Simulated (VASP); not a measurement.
# Li8Nb8CuO24 (a cell with a defect) in VASP: a series of runs, part 3 of 3

VASP 6.6.1. The steps go on from the part before.

### Step 4. Single point, PBE, collinear spin

File INCAR:

```
SYSTEM = Li8Nb8CuO24
PREC = Accurate
ENCUT = 650
EDIFF = 1E-6
ISMEAR = -1
SIGMA = 0.01
LREAL = Auto
LASPH = .True.
NELM = 200
ALGO = Normal
ISIF = 2
LWAVE = .False.
LCHARG = .False.
ISPIN = 2
MAGMOM = 0 0 0 0 0 0 0 0 0.06 0.05 0.06 0.06 0.1 0.08 0.04 0.07 -0.01 0 0.01 0 0 0 -0.01 0 0 0 -0.01 0 -0.01 0 0 0 -0.01 0 -0.01 -0.01 0 0 0 -0.01 0
LORBIT = 11
NUPDOWN = 1.0
LMAXMIX = 4
GGA = PE
NBANDS = 172
GGA_COMPAT = .False.
ISYM = -1
```

File KPOINTS:

```
explicit points
1
Reciprocal
  0.25000000   0.25000000   0.25000000 1
```

File POSCAR:

```
Li8Nb8CuO24
1.0
    2.5949501400      1.4981951600      4.6722232500
   -5.1899002700      2.9963903200      9.3444465000
    0.0000000000     -5.9927806400      9.3444465000
Li Nb O Cu
8 8 24 1
Direct
    0.7352249866      0.3648182674      0.3692244558
    0.1823834690      0.0713190216      0.1085844409
    0.7312349545      0.3588986775      0.8629796084
    0.2174106730      0.1132385364      0.6116519581
    0.7247109796      0.8591190321      0.3627977469
    0.2214654900      0.6066322646      0.1178325842
    0.7190285005      0.8617408732      0.8636879883
    0.2181540224      0.6113564068      0.6121235989
    0.9925277722      0.5044710470      0.5043675178
    0.5230873774      0.2479426419      0.2647926668
    0.9922337333      0.5149207013      1.0050302332
    0.4913655872      0.2516216039      0.7560091940
    1.0008297252      0.9994436825      0.5139567839
    0.4950833829      0.7483223150      0.2613826190
    0.9957706478      0.9970428287      0.9985827146
    0.5144075940      0.7454546389      0.7535598330
    0.2846691807      0.3228071563      0.4440031122
    0.6526753166      0.4468383735      0.1392962106
    0.9192687531      0.1417443109      0.3115892098
    0.4045988353      0.0684038848      0.3962677219
    0.7819991043      0.1908348525      0.0738007391
    0.1550481854      0.3920384183      0.1972414179
    0.2791071322      0.3314611889      0.9312268751
    0.6418624447      0.4455663139      0.6325098608
    0.8883688616      0.1382070006      0.8181474808
    0.3805630971      0.0694101431      0.8896750200
    0.7824221013      0.1918194464      0.5728291446
    0.1387406012      0.3873188967      0.6936744848
    0.2770301984      0.8256497967      0.4377455688
    0.6199551980      0.9541911648      0.1357357895
    0.8882842811      0.6415858507      0.3189129377
    0.3946091829      0.5678158859      0.3899681680
    0.7849925277      0.6973745181      0.0680551957
    0.1427462903      0.8791331996      0.1919550949
    0.2712154713      0.8193844333      0.9420486027
    0.6442713510      0.9455843497      0.6381455603
    0.8905269163      0.6438910510      0.8191091610
    0.4050780472      0.5666401714      0.8877915930
    0.7875667010      0.6938178171      0.5680681217
    0.1513584780      0.8823968686      0.6924801468
    1.3200851333      0.1995863798      0.1392761365
```

Command:

```bash
$ cat potpaw_PBE.64/Li_sv/POTCAR potpaw_PBE.64/Nb_sv/POTCAR potpaw_PBE.64/O/POTCAR potpaw_PBE.64/Cu/POTCAR > POTCAR
$ mpirun -np 1 vasp_std > vasp.out
```

It took 10 min on 1 thread of Intel Xeon Platinum 8488C (Sapphire Rapids), shared host; peak memory 1.3 GiB.

The run converged. Its results:

- Free energy: -320.6639 eV
- Pressure: 1.5 GPa
- Largest force: 0.048 eV/Å
- Net moment: 1.00 μB per cell
- Site moments: Li +0.00; Nb +0.11, +0.09, +0.10, +0.17, +0.13, +0.06, +0.12 (each value once); O -0.01, -0.00, +0.00 (each value once); Cu +0.00 μB
- Valence electrons inside the program's atomic spheres: Li 2.06, 2.11 (each value once); Nb 10.42, 10.40, 10.41, 10.46 (each value once); O 5.07, 5.05, 5.04, 5.06 (each value once); Cu 9.99

Forces in eV/Å, atoms in the order of the input:
```
Li   0.001  0.002 -0.003
Li  -0.008  0.011  0.021
Li  -0.001 -0.002 -0.003
Li   0.001  0.001 -0.001
Li   0.000 -0.001  0.000
Li   0.002  0.002 -0.003
Li   0.000  0.002 -0.001
Li  -0.002  0.001  0.002
Nb   0.003  0.005  0.018
Nb  -0.011 -0.002  0.030
Nb  -0.001  0.012  0.017
Nb  -0.009  0.002  0.018
Nb   0.011  0.002  0.015
Nb  -0.001  0.011  0.025
Nb   0.009 -0.008  0.014
Nb  -0.004  0.004  0.019
O   -0.008  0.010 -0.010
O    0.010 -0.002 -0.009
O   -0.008 -0.024 -0.012
O   -0.009  0.005 -0.009
O    0.006 -0.004  0.001
O   -0.003  0.006  0.017
O   -0.017  0.038 -0.024
O    0.011  0.000 -0.007
O   -0.006 -0.010 -0.007
O   -0.013  0.004 -0.004
O    0.002 -0.014 -0.005
O    0.010  0.010 -0.006
O   -0.010  0.007 -0.007
O    0.015  0.001 -0.014
O   -0.003 -0.017 -0.006
O   -0.012 -0.004 -0.008
O    0.003 -0.017 -0.008
O    0.020 -0.003 -0.009
O   -0.007  0.008 -0.010
O    0.012  0.001 -0.006
O   -0.004 -0.014 -0.006
O   -0.013  0.002 -0.007
O    0.006 -0.012 -0.006
O    0.007  0.010 -0.006
Cu   0.024 -0.024  0.000
```

Stress tensor (GPa, compression positive):
```
 0.25 -0.51 -0.24
-0.51  1.38  0.25
-0.24  0.25  2.73
```

Caveat: the total moment is fixed, so each spin has its own Fermi level and the state may be an excited one.

### Step 5. Single point, PBE, collinear spin

File INCAR:

```
ALGO = Normal
EDIFF = 1E-6
ENCUT = 650
GGA = PE
GGA_COMPAT = False
ISIF = 2
ISMEAR = -1
ISPIN = 2
ISYM = -1
LASPH = True
LCHARG = False
LMAXMIX = 4
LORBIT = 11
LREAL = Auto
LWAVE = False
MAGMOM = 0 0 0 0 0 0 0 0 0.05 0.04 0.08 0.04 0.07 0.05 0.04 0.13 0 0 0 0 0 0 0 0 0 0 -0.01 0 0 0 0.01 0 0 0 -0.01 0 -0.01 0 0 -0.01 0
NBANDS = 172
NELM = 200
NUPDOWN = 1.0
PREC = Accurate
SIGMA = 0.01
```

KPOINTS is that of step 4.

File POSCAR:

```
Li8Nb8CuO24
1.0
    2.5949501400      1.4981951600      4.6722232500
   -5.1899002700      2.9963903200      9.3444465000
    0.0000000000     -5.9927806400      9.3444465000
Li Nb O Cu
8 8 24 1
Direct
    0.6814646254      0.3595241966      0.3204196752
    0.2189495394      0.1141713919      0.1108509111
    0.7206916155      0.3681382511      0.8564544392
    0.2304677002      0.1134135841      0.6082570309
    0.7168818991      0.8622126730      0.3624453871
    0.2240420058      0.6133957627      0.1086021354
    0.7177864462      0.8625366204      0.8610678197
    0.2357554348      0.6201442091      0.6142822469
    1.0225411035      0.5154147557      0.4972849994
    0.4952061583      0.2490703525      0.2465156914
    0.9946612454      0.5119652016      0.9976012134
    0.4918979978      0.2556214396      0.7641200441
    0.9908814952      1.0065299530      0.5008800836
    0.5005828317      0.7643943588      0.2487832815
    1.0140600701      1.0040956569      0.9948692859
    0.4920911823      0.7549122100      0.7538317415
    0.2819219125      0.3243533052      0.4399727451
    0.6422621410      0.4426919812      0.1283619482
    0.8802568666      0.1403145805      0.3186402010
    0.3881765032      0.0686139719      0.3875415336
    0.7708886251      0.1926014940      0.0687750619
    0.1195544494      0.3862490088      0.2034609244
    0.2846153325      0.3187628877      0.9465437975
    0.6544109918      0.4478964477      0.6411260801
    0.9044930160      0.1382641749      0.8161574381
    0.3900680411      0.0696618623      0.8932678339
    0.7794840216      0.1815825203      0.5807972131
    0.1522036546      0.3895448447      0.6960915861
    0.2820845061      0.8233278110      0.4411121120
    0.6510613153      0.9429479174      0.1319185485
    0.9041894028      0.6465520035      0.3177185127
    0.4190346836      0.5621216130      0.3908890773
    0.7765892333      0.6884815033      0.0748611654
    0.1439568442      0.8886328432      0.1949711439
    0.2873088450      0.8186928277      0.9430458621
    0.6383584860      0.9442600412      0.6363605595
    0.8944028157      0.6405534864      0.8169792171
    0.3879779277      0.5693884707      0.8909317854
    0.7842083518      0.6944795439      0.5720282697
    0.1415830068      0.8827801316      0.6948667182
    0.8200961352      0.3897482564      0.4486900363
```

Command:

```bash
$ cat potpaw_PBE.64/Li_sv/POTCAR potpaw_PBE.64/Nb_sv/POTCAR potpaw_PBE.64/O/POTCAR potpaw_PBE.64/Cu/POTCAR > POTCAR
$ mpirun -np 1 vasp_std > vasp.out
```

It took 10 min on 1 thread of Intel Xeon Platinum 8488C (Sapphire Rapids), shared host; peak memory 1.3 GiB.

It converged, with:

```yaml
Free_energy: -320.6637 eV
Pressure: 1.5 GPa
Largest_force: 0.053 eV/Å
Net_moment: 1.00 μB per cell
Site_moments: Li +0.00; Nb +0.09, +0.06, +0.13, +0.10, +0.17, +0.12, +0.11 (each value once); O -0.00, +0.00, -0.01 (each value once); Cu +0.00 μB
Valence_electrons_inside_the_program's_atomic_spheres: Li 2.11, 2.06 (each value once); Nb 10.40, 10.46, 10.41, 10.42 (each value once); O 5.05, 5.07, 5.04, 5.06 (each value once); Cu 9.99
```

Forces on the atoms (eV/Å):
```
Li   0.009 -0.014  0.029
Li  -0.001 -0.005  0.001
Li   0.002  0.008 -0.004
Li  -0.004  0.002 -0.001
Li   0.003  0.000  0.001
Li   0.003  0.005 -0.001
Li  -0.001  0.002 -0.001
Li   0.001 -0.004 -0.012
Nb   0.007 -0.019  0.039
Nb  -0.003  0.014  0.018
Nb   0.010 -0.006  0.018
Nb   0.000 -0.002  0.011
Nb  -0.010 -0.003  0.025
Nb   0.005  0.005  0.013
Nb  -0.002 -0.004  0.018
Nb   0.018  0.004  0.014
O   -0.003  0.001 -0.001
O    0.008  0.024 -0.014
O    0.001 -0.014 -0.002
O   -0.011 -0.002 -0.014
O    0.005 -0.008 -0.011
O    0.008  0.016 -0.013
O   -0.009  0.011 -0.012
O    0.010 -0.014  0.018
O   -0.009 -0.006 -0.012
O   -0.012  0.004 -0.001
O    0.020 -0.041 -0.026
O    0.015  0.007  0.004
O   -0.012  0.009  0.001
O    0.011  0.002 -0.008
O   -0.010  0.003 -0.007
O   -0.027  0.001 -0.016
O    0.012 -0.006 -0.011
O    0.003  0.011 -0.011
O   -0.006  0.011 -0.010
O    0.010 -0.002 -0.005
O   -0.010 -0.015 -0.004
O   -0.022  0.009 -0.004
O   -0.002 -0.021 -0.003
O    0.000  0.008 -0.002
Cu  -0.008  0.029 -0.003
```

Stress tensor (GPa, compression positive):
```
 0.65 -0.75  0.10
-0.75  0.99 -0.34
 0.10 -0.34  2.73
```

Caveat: the total moment is fixed, so each spin has its own Fermi level and the state may be an excited one.
